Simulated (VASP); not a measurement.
# SiRu (e600) (Pm-3m) in VASP: single point with PBEsol

Aim: the single point of SiRu (e600) with PBEsol.

Everything below comes from runs of VASP 6.6.1. Logs are shortened: lines on timing, memory, paths and dates and some standing lists are left out, and cuts for length are marked.

### Step 1. The cell of the first run

The structure is cubic, space group Pm-3m (No. 221). The conventional cell has a = 2.910 Å, b = 2.910 Å, c = 2.910 Å, α = 90.00°, β = 90.00°, γ = 90.00°. Within 3.3 Å of Si (site symmetry m-3m) lie 8 Ru at 2.52 Å and 6 Si at 2.91 Å. Ru (site symmetry m-3m) has 8 Si at 2.52 Å and 6 Ru at 2.91 Å within 3.3 Å.

### Step 2. Single point, PBEsol

Input file INCAR:

```
ALGO = Normal ; EDIFF = 1E-6
ENCUT = 500 ; GGA = PS
GGA_COMPAT = False ; ISIF = 2
ISMEAR = 0 ; LASPH = True
LCHARG = False ; LREAL = False
LWAVE = False ; NBANDS = 16
NELM = 120 ; PREC = Accurate
SIGMA = 0.1
```

Input file KPOINTS:

```
k-points
0
Gamma
  14 14 14
```

Input file POSCAR:

```
SiRu
1.0
    2.9095084512      0.0000000000      0.0000000000
    0.0000000000      2.9095084512      0.0000000000
    0.0000000000      0.0000000000      2.9095084512
Si Ru
1 1
Direct
    0.5000000000      0.5000000000      0.5000000000
    0.0000000000      0.0000000000      0.0000000000
```

Potentials or basis: VASP PAW PBE potentials, release 64 (Si, Ru_pv).

Launch:

```bash
$ cat potpaw_PBE.64/Si/POTCAR potpaw_PBE.64/Ru_pv/POTCAR > POTCAR
$ mpirun -np 1 vasp_std > vasp.out
```

OUTCAR:

```text
EDIFF = 1E-6
   ENCUT = 500
   GGA = PS
   ISIF = 2
   ISMEAR = 0
   LASPH = True
   LREAL = False
   NELM = 120
   PREC = Accurate

 ion  position               nearest neighbor table
   1  0.500  0.500  0.500-   2 2.52   2 2.52   2 2.52   2 2.52   2 2.52   2 2.52   2 2.52   2 2.52

   2  0.000  0.000  0.000-   1 2.52   1 2.52   1 2.52   1 2.52   1 2.52   1 2.52   1 2.52   1 2.52

  LATTYP: Found a simple cubic cell.
 ALAT       =     2.9095084512

  Lattice vectors:

 A1 = (   2.9095084512,   0.0000000000,   0.0000000000)
 A2 = (   0.0000000000,   2.9095084512,   0.0000000000)
 A3 = (   0.0000000000,   0.0000000000,   2.9095084512)

Analysis of symmetry for initial positions (statically):
=====================================================================
 Subroutine PRICEL returns:
 Original cell was already a primitive cell.

 Routine SETGRP: Setting up the symmetry group for a
 simple cubic supercell.

 Subroutine GETGRP returns: Found 48 space group operations
 (whereof 48 operations were pure point group operations)
 out of a pool of 48 trial point group operations.

The static configuration has the point symmetry O_h .

Analysis of symmetry for dynamics (positions and initial velocities):
=====================================================================
 Subroutine PRICEL returns:
 Original cell was already a primitive cell.

 Routine SETGRP: Setting up the symmetry group for a
 simple cubic supercell.

 Subroutine GETGRP returns: Found 48 space group operations
 (whereof 48 operations were pure point group operations)
 out of a pool of 48 trial point group operations.

The dynamic configuration has the point symmetry O_h .

 Subroutine INISYM returns: Found 48 space group operations
 (whereof 48 operations are pure point group operations),
 and found     1 'primitive' translations

----------------------------------------------------------------------------------------

                                     Primitive cell

  volume of cell :      24.6297

  direct lattice vectors                    reciprocal lattice vectors
     2.909508451  0.000000000  0.000000000     0.343700669  0.000000000  0.000000000
     0.000000000  2.909508451  0.000000000     0.000000000  0.343700669  0.000000000
     0.000000000  0.000000000  2.909508451     0.000000000  0.000000000  0.343700669

  length of vectors
     2.909508451  2.909508451  2.909508451     0.343700669  0.343700669  0.343700669

  position of ions in fractional coordinates (direct lattice)
     0.500000000  0.500000000  0.500000000
     0.000000000  0.000000000  0.000000000

  ion indices of the primitive-cell ions
   primitive index   ion index
                 1           1
                 2           2

----------------------------------------------------------------------------------------

 KPOINTS: k-points

Automatic generation of k-mesh.
 Grid dimensions read from file:
 generate k-points for:   14   14   14

 Generating k-lattice:

  Cartesian coordinates                     Fractional coordinates (reciprocal lattice)
     0.024550048  0.000000000  0.000000000     0.071428571  0.000000000  0.000000000
     0.000000000  0.024550048  0.000000000     0.000000000  0.071428571  0.000000000
     0.000000000  0.000000000  0.024550048     0.000000000  0.000000000  0.071428571

  Length of vectors
     0.024550048  0.024550048  0.024550048

  Shift w.r.t. Gamma in fractional coordinates (k-lattice)
     0.000000000  0.000000000  0.000000000

 Subroutine IBZKPT returns following result:
 ===========================================

 Found    120 irreducible k-points:

 Following reciprocal coordinates:
            Coordinates               Weight
  0.000000  0.000000  0.000000      1.000000
  0.071429  0.000000  0.000000      6.000000
  0.142857  0.000000  0.000000      6.000000
  0.214286  0.000000  0.000000      6.000000
  0.285714  0.000000  0.000000      6.000000
  0.357143  0.000000  0.000000      6.000000
[... 16 lines left out ...]
  0.285714  0.214286  0.000000     24.000000
  0.357143  0.214286  0.000000     24.000000
 [... further k-points ...]
   k-points           NKPTS =    120   k-points in BZ     NKDIM =    120   number of bands    NBANDS=     16
   number of dos      NEDOS =    301   number of ions     NIONS =      2
   total plane-waves  NPLWV =  13824
   dimension x,y,z NGX =    24 NGY =   24 NGZ =   24
   dimension x,y,z NGXF=    48 NGYF=   48 NGZF=   48
   ions per type =               1   1
   NGX,Y,Z   is equivalent  to a cutoff of  13.71, 13.71, 13.71 a.u.
   NGXF,Y,Z  is equivalent  to a cutoff of  27.43, 27.43, 27.43 a.u.
 SYSTEM =  unknown system
   PREC   = accura    normal or accurate (medium, high low for compatibility)
   ISTART =      0    job   : 0-new  1-cont  2-samecut
   ICHARG =      2    charge: 1-file 2-atom 10-const
   ISPIN  =      1    spin polarized calculation?
   LNONCOLLINEAR =      F non collinear calculations
   LSORBIT =      F    spin-orbit coupling
   LASPH  =      T    aspherical Exc in radial PAW
   ENCUT  =  500.0 eV  36.75 Ry    6.06 a.u.   5.30  5.30  5.30*2*pi/ulx,y,z
   NELM   =    120;   NELMIN=  2; NELMDL= -5     # of ELM steps
   EDIFF  = 0.1E-05   stopping-criterion for ELM
   LREAL  =      F    real-space projection
   EDIFFG = 0.1E-04   stopping-criterion for IOM
   NSW    =      0    number of steps for IOM
   IBRION =     -1    ionic relax: 0-MD 1-quasi-New 2-CG
   NFREE  =      0    steps in history (QN), initial steepest desc. (CG)
   ISIF   =      2    stress and relaxation
   ISYM   =      2    0-nonsym 1-usesym 2-fastsym
   POTIM  = 0.5000    time-step for ionic-motion
   TEBEG  =    0.0;   TEEND  =   0.0 temperature during run
   PSTRESS=    0.0 pullay stress
   NELECT =      18.0000    total number of electrons
   NUPDOWN=      -1.0000    fix difference up-down
   EMIN   =  10.00;   EMAX   =-10.00  energy-range for DOS
   EFERMI =   0.00;   METHOD = LEGACY
   ISMEAR =     0;   SIGMA  =   0.10  broadening in eV -4-tet -1-fermi 0-gaus
   EFERMI_NEDOS =   21; number of points for ismear=-14 and -15
   IALGO  =     38    algorithm
   IMIX   =      4    mixing-type and parameters
     AMIX     =   0.40;   BMIX     =  1.00
     AMIX_MAG =   1.60;   BMIX_MAG =  1.00
  volume/ion in A,a.u.               =      12.31        83.10
  Fermi-wavevector in a.u.,A,eV,Ry     =   1.474617  2.786623 29.585824  2.174497
  Thomas-Fermi vector in A             =   2.589367
   LORBIT       =      0    0 simple, 1 ext, 2 COOP (PROOUT), +10 PAW based schemes
   GGA     = PS    functional components
   LHFCALC =     F    Hartree Fock is set to
   AEXX    =    0.0000 exact exchange contribution
   IVDW    =     0    specifies the selected vdW correction
   LEPSILON=     F    determine dielectric tensor
   LRPA    =     F    only Hartree local field effects (RPA)
 non-spin polarized calculation
 Gauss-broadening in eV      SIGMA  =   0.10
  energy-cutoff  :      500.00
  volume of cell :       24.63
 maximum number of plane-waves:       640
 NGX is ok and might be reduce to    24
   NGX = 11   NGY = 11   NGZ = 11

 number of electron      18.0000002 magnetization

 Free energy of the ion-electron system (eV)
  ---------------------------------------------------
  ext. energy  EPLUGINS =         0.00000000
  ---------------------------------------------------
  free energy    TOTEN  =       -17.34944000 eV

  energy without entropy =      -17.34807656  energy(sigma->0) =      -17.34875828

 E-fermi :  13.5426     XC(G=0): -13.3899

 val. band max:       13.5311051395   @ k =   0.5000   0.3571   0.2857
 cond. band min:      13.6176389981   @ k =   0.5000   0.5000   0.4286
 fundamental gap:      0.0865338586
 Fermi energy:        13.5426175561

 k-point     1 :       0.0000    0.0000    0.0000
  band No.  band energies     occupation
      1     -29.3500      2.00000
      2     -29.3500      2.00000
      3     -29.3500      2.00000
      4       0.1790      2.00000
      5       8.2386      2.00000
      6       8.2386      2.00000
[... 8 lines left out ...]
     15      24.3350      0.00000
     16      25.1025      0.00000

 k-point     2 :       0.0714    0.0000    0.0000
  band No.  band energies     occupation
      1     -29.3647      2.00000
      2     -29.3487      2.00000
      3     -29.3487      2.00000
      4       0.2801      2.00000
      5       8.2496      2.00000
      6       8.2803      2.00000
[... 8 lines left out ...]
     15      24.3405      0.00000
     16      25.4380      0.00000

 k-point     3 :       0.1429    0.0000    0.0000
  band No.  band energies     occupation
      1     -29.4057      2.00000
      2     -29.3451      2.00000
      3     -29.3451      2.00000
      4       0.5790      2.00000
      5       8.2306      2.00000
      6       8.4005      2.00000
[... 8 lines left out ...]
     15      24.3487      0.00000
     16      26.5791      0.00000

 k-point     4 :       0.2143    0.0000    0.0000
  band No.  band energies     occupation
      1     -29.4647      2.00000
      2     -29.3399      2.00000
      3     -29.3399      2.00000
      4       1.0633      2.00000
      5       8.0346      2.00000
      6       8.5840      2.00000
[... 8 lines left out ...]
     15      24.3547      0.00000
     16      28.3672      0.00000

 k-point     5 :       0.2857    0.0000    0.0000
  band No.  band energies     occupation
      1     -29.5295      2.00000
      2     -29.3340      2.00000
      3     -29.3340      2.00000
      4       1.7138      2.00000
      5       7.5132      2.00000
      6       8.8031      2.00000
[... 8 lines left out ...]
     15      24.3583      0.00000
     16      26.9107      0.00000

 k-point     6 :       0.3571    0.0000    0.0000
  band No.  band energies     occupation
      1     -29.5874      2.00000
      2     -29.3288      2.00000
      3     -29.3288      2.00000
      4       2.5030      2.00000
      5       6.6834      2.00000
      6       9.0175      2.00000
[... 8 lines left out ...]
     15      24.3563      0.00000
     16      25.4237      0.00000

 k-point     7 :       0.4286    0.0000    0.0000
  band No.  band energies     occupation
      1     -29.6271      2.00000
      2     -29.3251      2.00000
      3     -29.3251      2.00000
      4       3.3779      2.00000
      5       5.7172      2.00000
      6       9.1772      2.00000
[... 8 lines left out ...]
     15      24.0187      0.00000
     16      24.0840      0.00000

 k-point     8 :       0.5000    0.0000    0.0000
  band No.  band energies     occupation
      1     -29.6413      2.00000
      2     -29.3238      2.00000
      3     -29.3238      2.00000
      4       4.0005      2.00000
      5       5.0531      2.00000
      6       9.2369      2.00000
[... 8 lines left out ...]
     15      22.8818      0.00000
     16      24.0471      0.00000

 k-point     9 :       0.0714    0.0714    0.0000
  band No.  band energies     occupation
      1     -29.3642      2.00000
      2     -29.3626      2.00000
      3     -29.3474      2.00000
      4       0.3801      2.00000
      5       8.2822      2.00000
      6       8.3035      2.00000
[... 8 lines left out ...]
     15      24.3426      0.00000
     16      25.7255      0.00000
[... 172 lines left out ...]
 k-point    19 :       0.3571    0.1429    0.0000
  band No.  band energies     occupation
      1     -29.5803      2.00000
      2     -29.3822      2.00000
      3     -29.3239      2.00000
      4       2.7629      2.00000
      5       6.8704      2.00000
      6       9.0876      2.00000
[... 8 lines left out ...]
     15      24.3519      0.00000
     16      25.4159      0.00000

 k-point    20 :       0.4286    0.1429    0.0000
  band No.  band energies     occupation
      1     -29.6197      2.00000
      2     -29.3782      2.00000
      3     -29.3203      2.00000
      4       3.5360      2.00000
      5       6.0047      2.00000
      6       9.3244      2.00000
[... 8 lines left out ...]
     15      24.3498      0.00000
     16      24.4310      0.00000

 k-point    21 :       0.5000    0.1429    0.0000
  band No.  band energies     occupation
      1     -29.6337      2.00000
      2     -29.3768      2.00000
      3     -29.3190      2.00000
      4       4.0060      2.00000
      5       5.4965      2.00000
      6       9.4613      2.00000
[... 8 lines left out ...]
     15      23.9559      0.00000
     16      24.3497      0.00000

 k-point    22 :       0.2143    0.2143    0.0000
  band No.  band energies     occupation
      1     -29.4562      2.00000
      2     -29.4484      2.00000
      3     -29.3298      2.00000
      4       1.8467      2.00000
      5       8.2229      2.00000
      6       8.5960      2.00000
[... 8 lines left out ...]
     15      25.8689      0.00000
     16      26.0271      0.00000

 k-point    23 :       0.2857    0.2143    0.0000
  band No.  band energies     occupation
      1     -29.5161      2.00000
      2     -29.4450      2.00000
      3     -29.3240      2.00000
      4       2.4038      2.00000
      5       7.7555      2.00000
      6       8.7957      2.00000
[... 8 lines left out ...]
     15      24.6452      0.00000
     16      26.3508      0.00000

 k-point    24 :       0.3571    0.2143    0.0000
  band No.  band energies     occupation
      1     -29.5728      2.00000
      2     -29.4387      2.00000
      3     -29.3188      2.00000
      4       3.0470      2.00000
      5       7.0585      2.00000
      6       9.0624      2.00000
[... 8 lines left out ...]
     15      24.3506      0.00000
     16      25.6909      0.00000

 [... further k-points ...]
[... 5 lines left out ...]
  --------------------------------------------------------------------------------------
  -------------------------------------------------------------------------------------
  Total        0.0340111      0.0340111      0.0340111      0.0000000      0.0000000     -0.0000000
  in kB        2.2124448      2.2124448      2.2124448      0.0000000      0.0000000     -0.0000000
  external PRESSURE =       2.2124448 kB  Pullay stress =       0.0000000 kB

 VOLUME and BASIS-vectors are now :
 -----------------------------------------------------------------------------
  energy-cutoff  :      500.00
  volume of cell :       24.63
      direct lattice vectors                 reciprocal lattice vectors
     2.909508451  0.000000000  0.000000000     0.343700669  0.000000000  0.000000000
     0.000000000  2.909508451  0.000000000     0.000000000  0.343700669  0.000000000
     0.000000000  0.000000000  2.909508451     0.000000000  0.000000000  0.343700669

 POSITION                                       TOTAL-FORCE (eV/Angst)
 -----------------------------------------------------------------------------------
      1.45475      1.45475      1.45475         0.000000      0.000000      0.000000
      0.00000      0.00000      0.00000         0.000000      0.000000      0.000000
 -----------------------------------------------------------------------------------
    total drift:                               -0.000000      0.000000      0.000000

  FREE ENERGIE OF THE ION-ELECTRON SYSTEM (eV)
  ---------------------------------------------------
  free  energy   TOTEN  =       -17.3494400008 eV

  energy  without entropy=      -17.3480765644  energy(sigma->0) =      -17.34875828
```

It took 18 s on 1 thread of Intel Xeon Platinum 8488C (Sapphire Rapids), shared host; peak memory 0.16 GiB.

What came out:

```yaml
Free_energy: -17.3494 eV
Pressure: 0.2 GPa
Band_gap_on_the_k_mesh: zero (band 9 reaches 14.27 eV, above the bottom of band 10 at 13.30 eV)
```

Caveat: the PAW data sets were made with another functional, which shifts forces and pressure a little.
